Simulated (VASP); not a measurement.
# Mn (Pm-3m) in VASP: further runs

Mn is run at these levels: PBE; tasks: single point.

All numbers are computed with VASP 6.6.1; they aren't measurements. Logs are shortened: lines on timing, memory, paths and dates and some standing lists are left out, and cuts for length are marked.

### 1 The cell of the first run

Symmetry: Pm-3m, No. 221, cubic system. Conventional cell: a = 2.283 Å, b = 2.283 Å, c = 2.283 Å, α = 90.00°, β = 90.00°, γ = 90.00°. Mn (site symmetry m-3m) has 6 Mn at 2.28 Å within 3.0 Å.

This isn't the form of Mn at room conditions, which is a 58-atom cubic cell.

### 2 Single point, PBE

The input, INCAR:

```
SYSTEM = Mn
ALGO = Normal
EDIFF = 1E-6
ENCUT = 520
GGA = PE
ISIF = 2
ISMEAR = -1
LASPH = .True.
LCHARG = .True.
LELF = .True.
LREAL = .False.
LVHAR = .True.
LWAVE = .False.
NBANDS = 12
NELM = 60
PREC = Accurate
SIGMA = 0.06122561905347299
```

The input, KPOINTS:

```
k-points
0
Gamma
  47 47 47
  0 0 0
```

The input, POSCAR:

```
Mn
1.0
    2.2833901040      0.0000000000      0.0000000000
    0.0000000000      2.2833901040      0.0000000000
    0.0000000000      0.0000000000      2.2833901040
Mn
1
Direct
    0.0000000000      0.0000000000      0.0000000000
```

Potentials or basis: VASP PAW PBE potentials, release 64 (Mn_pv).

Run with:

```
$ cat potpaw_PBE.64/Mn_pv/POTCAR > POTCAR
$ mpirun -np 1 vasp_std > vasp.out
```

OUTCAR:

```text
SYSTEM = Mn
   EDIFF = 1E-6
   ENCUT = 520
   GGA = PE
   ISIF = 2
   ISMEAR = -1
   LASPH = .True.
   LREAL = .False.
   NELM = 60
   PREC = Accurate

 ion  position               nearest neighbor table
   1  0.000  0.000  0.000-

  LATTYP: Found a simple cubic cell.
 ALAT       =     2.2833901040

  Lattice vectors:

 A1 = (   2.2833901040,   0.0000000000,   0.0000000000)
 A2 = (   0.0000000000,   2.2833901040,   0.0000000000)
 A3 = (   0.0000000000,   0.0000000000,   2.2833901040)

Analysis of symmetry for initial positions (statically):
=====================================================================
 Subroutine PRICEL returns:
 Original cell was already a primitive cell.

 Routine SETGRP: Setting up the symmetry group for a
 simple cubic supercell.

 Subroutine GETGRP returns: Found 48 space group operations
 (whereof 48 operations were pure point group operations)
 out of a pool of 48 trial point group operations.

The static configuration has the point symmetry O_h .

Analysis of symmetry for dynamics (positions and initial velocities):
=====================================================================
 Subroutine PRICEL returns:
 Original cell was already a primitive cell.

 Routine SETGRP: Setting up the symmetry group for a
 simple cubic supercell.

 Subroutine GETGRP returns: Found 48 space group operations
 (whereof 48 operations were pure point group operations)
 out of a pool of 48 trial point group operations.

The dynamic configuration has the point symmetry O_h .

 Subroutine INISYM returns: Found 48 space group operations
 (whereof 48 operations are pure point group operations),
 and found     1 'primitive' translations

----------------------------------------------------------------------------------------

                                     Primitive cell

  volume of cell :      11.9053

  direct lattice vectors                    reciprocal lattice vectors
     2.283390104  0.000000000  0.000000000     0.437945316  0.000000000  0.000000000
     0.000000000  2.283390104  0.000000000     0.000000000  0.437945316  0.000000000
     0.000000000  0.000000000  2.283390104     0.000000000  0.000000000  0.437945316

  length of vectors
     2.283390104  2.283390104  2.283390104     0.437945316  0.437945316  0.437945316

  position of ions in fractional coordinates (direct lattice)
     0.000000000  0.000000000  0.000000000

  ion indices of the primitive-cell ions
   primitive index   ion index
                 1           1

----------------------------------------------------------------------------------------

 KPOINTS: k-points

Automatic generation of k-mesh.
 Grid dimensions read from file:
 generate k-points for:   47   47   47

 Generating k-lattice:

  Cartesian coordinates                     Fractional coordinates (reciprocal lattice)
     0.009317985  0.000000000  0.000000000     0.021276596  0.000000000  0.000000000
     0.000000000  0.009317985  0.000000000     0.000000000  0.021276596  0.000000000
     0.000000000  0.000000000  0.009317985     0.000000000  0.000000000  0.021276596

  Length of vectors
     0.009317985  0.009317985  0.009317985

  Shift w.r.t. Gamma in fractional coordinates (k-lattice)
     0.000000000  0.000000000  0.000000000

 Subroutine IBZKPT returns following result:
 ===========================================

 Found   2600 irreducible k-points:

 Following reciprocal coordinates:
            Coordinates               Weight
  0.000000  0.000000  0.000000      1.000000
  0.021277  0.000000  0.000000      6.000000
  0.042553  0.000000  0.000000      6.000000
  0.063830  0.000000  0.000000      6.000000
  0.085106  0.000000  0.000000      6.000000
  0.106383  0.000000  0.000000      6.000000
[... 16 lines left out ...]
  0.468085  0.000000  0.000000      6.000000
  0.489362  0.000000  0.000000      6.000000
 [... further k-points ...]
   k-points           NKPTS =   2600   k-points in BZ     NKDIM =   2600   number of bands    NBANDS=     12
   number of dos      NEDOS =    301   number of ions     NIONS =      1
   total plane-waves  NPLWV =   5832
   dimension x,y,z NGX =    18 NGY =   18 NGZ =   18
   dimension x,y,z NGXF=    36 NGYF=   36 NGZF=   36
   ions per type =               1
   NGX,Y,Z   is equivalent  to a cutoff of  13.11, 13.11, 13.11 a.u.
   NGXF,Y,Z  is equivalent  to a cutoff of  26.21, 26.21, 26.21 a.u.
 SYSTEM =  Mn
   PREC   = accura    normal or accurate (medium, high low for compatibility)
   ISTART =      0    job   : 0-new  1-cont  2-samecut
   ICHARG =      2    charge: 1-file 2-atom 10-const
   ISPIN  =      1    spin polarized calculation?
   LNONCOLLINEAR =      F non collinear calculations
   LSORBIT =      F    spin-orbit coupling
   LASPH  =      T    aspherical Exc in radial PAW
   ENCUT  =  520.0 eV  38.22 Ry    6.18 a.u.   4.25  4.25  4.25*2*pi/ulx,y,z
   NELM   =     60;   NELMIN=  2; NELMDL= -5     # of ELM steps
   EDIFF  = 0.1E-05   stopping-criterion for ELM
   LREAL  =      F    real-space projection
   EDIFFG = 0.1E-04   stopping-criterion for IOM
   NSW    =      0    number of steps for IOM
   IBRION =     -1    ionic relax: 0-MD 1-quasi-New 2-CG
   NFREE  =      0    steps in history (QN), initial steepest desc. (CG)
   ISIF   =      2    stress and relaxation
   ISYM   =      2    0-nonsym 1-usesym 2-fastsym
   POTIM  = 0.5000    time-step for ionic-motion
   TEBEG  =    0.0;   TEEND  =   0.0 temperature during run
   PSTRESS=    0.0 pullay stress
   NELECT =      13.0000    total number of electrons
   NUPDOWN=      -1.0000    fix difference up-down
   EMIN   =  10.00;   EMAX   =-10.00  energy-range for DOS
   EFERMI =   0.00;   METHOD = LEGACY
   ISMEAR =    -1;   SIGMA  =   0.06  broadening in eV -4-tet -1-fermi 0-gaus
   EFERMI_NEDOS =   21; number of points for ismear=-14 and -15
   IALGO  =     38    algorithm
   IMIX   =      4    mixing-type and parameters
     AMIX     =   0.40;   BMIX     =  1.00
     AMIX_MAG =   1.60;   BMIX_MAG =  1.00
  volume/ion in A,a.u.               =      11.91        80.34
  Fermi-wavevector in a.u.,A,eV,Ry     =   1.685812  3.185723 38.667246  2.841962
  Thomas-Fermi vector in A             =   2.768589
   LORBIT       =      0    0 simple, 1 ext, 2 COOP (PROOUT), +10 PAW based schemes
   GGA     = PE    functional components
[... 5 lines left out ...]
 non-spin polarized calculation
  energy-cutoff  :      520.00
  volume of cell :       11.91
 maximum number of plane-waves:       341
 NGX is ok and might be reduce to    18
   NGX =  9   NGY =  9   NGZ =  9

 number of electron      13.0000023 magnetization

 Free energy of the ion-electron system (eV)
  ---------------------------------------------------
  ext. energy  EPLUGINS =         0.00000000
  ---------------------------------------------------
  free energy    TOTEN  =        -8.07020301 eV

  energy without entropy =       -8.04732153  energy(sigma->0) =       -8.05876227

 E-fermi :   9.4639     XC(G=0): -13.2856

 val. band max:        9.4636188406   @ k =   0.3404   0.1489   0.0638
 cond. band min:       9.4642005133   @ k =   0.4043   0.4043   0.2553
 fundamental gap:      0.0005816727
 Fermi energy:         9.4638837280

 k-point     1 :       0.0000    0.0000    0.0000
  band No.  band energies     occupation
      1     -38.2608      2.00000
      2     -38.2608      2.00000
      3     -38.2608      2.00000
      4       1.4657      2.00000
      5       5.7923      2.00000
      6       5.7923      2.00000
      7      11.1133      0.00000
      8      11.1133      0.00000
      9      11.1134      0.00000
     10      29.8264      0.00000
     11      29.8264      0.00000
     12      29.8264      0.00000

 k-point     2 :       0.0213    0.0000    0.0000
  band No.  band energies     occupation
      1     -38.2648      2.00000
      2     -38.2605      2.00000
      3     -38.2605      2.00000
      4       1.4806      2.00000
      5       5.7953      2.00000
      6       5.8023      2.00000
      7      11.1041      0.00000
      8      11.1041      0.00000
      9      11.1141      0.00000
     10      29.6400      0.00000
     11      29.8488      0.00000
     12      29.8488      0.00000

 k-point     3 :       0.0426    0.0000    0.0000
  band No.  band energies     occupation
      1     -38.2768      2.00000
      2     -38.2594      2.00000
      3     -38.2594      2.00000
      4       1.5253      2.00000
      5       5.8043      2.00000
      6       5.8321      2.00000
      7      11.0764      0.00000
      8      11.0764      0.00000
      9      11.1162      0.00000
     10      29.1465      0.00000
     11      29.9155      0.00000
     12      29.9155      0.00000

 k-point     4 :       0.0638    0.0000    0.0000
  band No.  band energies     occupation
      1     -38.2965      2.00000
      2     -38.2578      2.00000
      3     -38.2578      2.00000
      4       1.5993      2.00000
      5       5.8191      2.00000
      6       5.8815      2.00000
      7      11.0312      0.00000
      8      11.0312      0.00000
      9      11.1197      0.00000
     10      28.4659      0.00000
     11      30.0258      0.00000
     12      30.0258      0.00000

 k-point     5 :       0.0851    0.0000    0.0000
  band No.  band energies     occupation
      1     -38.3235      2.00000
      2     -38.2555      2.00000
      3     -38.2555      2.00000
      4       1.7018      2.00000
      5       5.8395      2.00000
      6       5.9499      2.00000
      7      10.9695      0.00000
      8      10.9695      0.00000
      9      11.1246      0.00000
     10      27.6868      0.00000
     11      30.1787      0.00000
     12      30.1787      0.00000

 k-point     6 :       0.1064    0.0000    0.0000
  band No.  band energies     occupation
      1     -38.3573      2.00000
      2     -38.2526      2.00000
      3     -38.2526      2.00000
      4       1.8320      2.00000
      5       5.8653      2.00000
      6       6.0367      2.00000
      7      10.8930      0.00000
      8      10.8930      0.00000
      9      11.1306      0.00000
     10      26.8601      0.00000
     11      30.3726      0.00000
     12      30.3726      0.00000

 k-point     7 :       0.1277    0.0000    0.0000
  band No.  band energies     occupation
      1     -38.3972      2.00000
      2     -38.2491      2.00000
      3     -38.2491      2.00000
      4       1.9883      2.00000
      5       5.8959      2.00000
      6       6.1409      2.00000
      7      10.8035      0.00000
      8      10.8035      0.00000
      9      11.1379      0.00000
     10      26.0142      0.00000
     11      30.6058      0.00000
     12      30.6058      0.00000

 k-point     8 :       0.1489    0.0000    0.0000
  band No.  band energies     occupation
      1     -38.4426      2.00000
      2     -38.2452      2.00000
      3     -38.2452      2.00000
      4       2.1693      2.00000
      5       5.9310      2.00000
      6       6.2613      2.00000
      7      10.7030      0.00000
      8      10.7030      0.00000
      9      11.1461      0.00000
     10      25.1654      0.00000
     11      30.8763      0.00000
     12      30.8763      0.00000
[... 166 lines left out ...]
 k-point    20 :       0.4043    0.0000    0.0000
  band No.  band energies     occupation
      1     -39.0567      2.00000
      2     -38.1908      2.00000
      3     -38.1908      2.00000
      4       5.2879      2.00000
      5       6.4437      2.00000
      6       8.1558      2.00000
      7       9.4428      1.17030
      8       9.4428      1.17028
      9      11.2614      0.00000
     10      17.0181      0.00000
     11      32.1486      0.00000
     12      36.2631      0.00000

 k-point    21 :       0.4255    0.0000    0.0000
  band No.  band energies     occupation
      1     -39.0855      2.00000
      2     -38.1881      2.00000
      3     -38.1881      2.00000
      4       5.4921      2.00000
      5       6.4696      2.00000
      6       8.2572      2.00000
      7       9.3876      1.55317
      8       9.3876      1.55315
      9      11.2670      0.00000
     10      16.6591      0.00000
     11      32.0502      0.00000
     12      36.3246      0.00000

 k-point    22 :       0.4468    0.0000    0.0000
  band No.  band energies     occupation
      1     -39.1075      2.00000
      2     -38.1861      2.00000
      3     -38.1861      2.00000
      4       5.6555      2.00000
      5       6.4895      2.00000
      6       8.3352      2.00000
      7       9.3456      1.74702
      8       9.3456      1.74701
      9      11.2713      0.00000
     10      16.3804      0.00000
     11      31.9747      0.00000
     12      36.2863      0.00000

 k-point    23 :       0.4681    0.0000    0.0000
  band No.  band energies     occupation
      1     -39.1224      2.00000
      2     -38.1848      2.00000
      3     -38.1848      2.00000
      4       5.7700      2.00000
      5       6.5030      2.00000
      6       8.3881      2.00000
      7       9.3173      1.83287
      8       9.3173      1.83286
      9      11.2742      0.00000
     10      16.1896      0.00000
     11      31.9235      0.00000
     12      36.2589      0.00000

 k-point    24 :       0.4894    0.0000    0.0000
  band No.  band energies     occupation
      1     -39.1299      2.00000
      2     -38.1841      2.00000
      3     -38.1841      2.00000
      4       5.8291      2.00000
      5       6.5099      2.00000
      6       8.4148      2.00000
      7       9.3030      1.86523
      8       9.3030      1.86522
      9      11.2757      0.00000
     10      16.0925      0.00000
     11      31.8977      0.00000
     12      36.2446      0.00000

 [... further k-points ...]

------------------------ aborting loop because EDIFF is reached ----------------------------------------

  FORCE on cell =-STRESS in cart. coord.  units (eV):
  Direction    XX          YY          ZZ          XY          YZ          ZX
  --------------------------------------------------------------------------------------
  -------------------------------------------------------------------------------------
  Total        0.0114587      0.0114587      0.0114587     -0.0000000     -0.0000000      0.0000000
  in kB        1.5420737      1.5420737      1.5420737     -0.0000000     -0.0000000      0.0000000
  external PRESSURE =       1.5420737 kB  Pullay stress =       0.0000000 kB

 VOLUME and BASIS-vectors are now :
 -----------------------------------------------------------------------------
  energy-cutoff  :      520.00
  volume of cell :       11.91
      direct lattice vectors                 reciprocal lattice vectors
     2.283390104  0.000000000  0.000000000     0.437945316  0.000000000  0.000000000
     0.000000000  2.283390104  0.000000000     0.000000000  0.437945316  0.000000000
     0.000000000  0.000000000  2.283390104     0.000000000  0.000000000  0.437945316

 POSITION                                       TOTAL-FORCE (eV/Angst)
 -----------------------------------------------------------------------------------
      0.00000      0.00000      0.00000         0.000000      0.000000      0.000000
 -----------------------------------------------------------------------------------
    total drift:                                0.000000      0.000000     -0.000000

  FREE ENERGIE OF THE ION-ELECTRON SYSTEM (eV)
  ---------------------------------------------------
  free  energy   TOTEN  =        -8.0702030090 eV

  energy  without entropy=       -8.0473215252  energy(sigma->0) =       -8.05876227
```

Run time: 8.9 min. Hardware: 1 thread of Oxide Virtual Turin-like, shared host; peak memory 0.41 GiB.

Results:

```
Free energy            : -8.0702 eV
Pressure               : 0.2 GPa
Band gap on the k mesh : zero (an odd number of electrons rules out a gap without spin polarisation)
```

Levels at points of the mesh, in eV from the Fermi level:
```tsv
k point	band 5	band 6	band 7	band 8	band 9	band 10
(0.00, 0.00, 0.00)	-3.67	-3.67	1.65	1.65	1.65	20.36
```

Caveat: the run has no spin polarisation. Spin polarisation is off, so any magnetic state and its effect on volume and gap are missing.

[end of part 1 of 2]
